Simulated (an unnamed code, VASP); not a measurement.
## One calculation of Bi3Sb2, two programs

```
Sb Bi
1.0
     4.75363    0.00000    0.00000
    -2.37681    4.11676    0.00000
     0.00000    0.00000    7.39587
Sb Bi
2 3
Direct
  0.33333 0.66667 0.24500
  0.66667 0.33333 0.75500
  0.00000 0.00000 0.00000
  0.33333 0.66667 0.64500
  0.66667 0.33333 0.35500
```

Alike in both runs: task relaxation of cell and atoms; functional PBE; k mesh 6 × 6 × 4; occupations gaussian, width 0.1 eV; no spin polarisation.

|  | VASP | unnamed code |
| --- | --- | --- |
| version | VASP 6.6.1 | unnamed code |
| potentials or method | VASP PAW PBE potentials, release 64 (Sb, Bi_d) | scalar-relativistic, plane waves, PAW |
| plane-wave cutoff (eV) | 600 | 420 |
| valence electrons in the cell | 55 | 75 |

|  | VASP | unnamed code | unnamed code less VASP |
| --- | --- | --- | --- |
| gap on the k mesh at the Fermi level, each at its own relaxed structure (eV) | none | none | - |
| relaxed volume (Å³/atom) | 34.48 | 34.07 | -0.414 |
| relaxed length of the cell vector where the two differ most in proportion (Å) | 6.514 | 7.284 | +0.7694 |

A gap of «none» marks a metal or a gap that the smearing closes. One of these differences is far larger than is usual between the two programs; its cause wasn't traced. VASP's potentials hold 55 valence electrons a cell and the unnamed code's 75, so a difference there can come from the potentials and not from the codes.

Spin-orbit coupling is off throughout. Noted on VASP's run: the volume moved by over 15 %.

Time and hardware:

- unnamed code: 31 s of wall time on 1 thread of an Intel Xeon 6975P-C (Granite Rapids), started by `dft run input.yaml --threads 1 --pin off --max-ram 2560MiB --backend cpu --events-out ev --progress --plain --runs-dir out`.

Each run was timed once on a host shared with other jobs, which can slow it. The unnamed code's time covers its whole relaxation, of 6 steps. The unnamed code was a development build. These times show the scale of the cost.
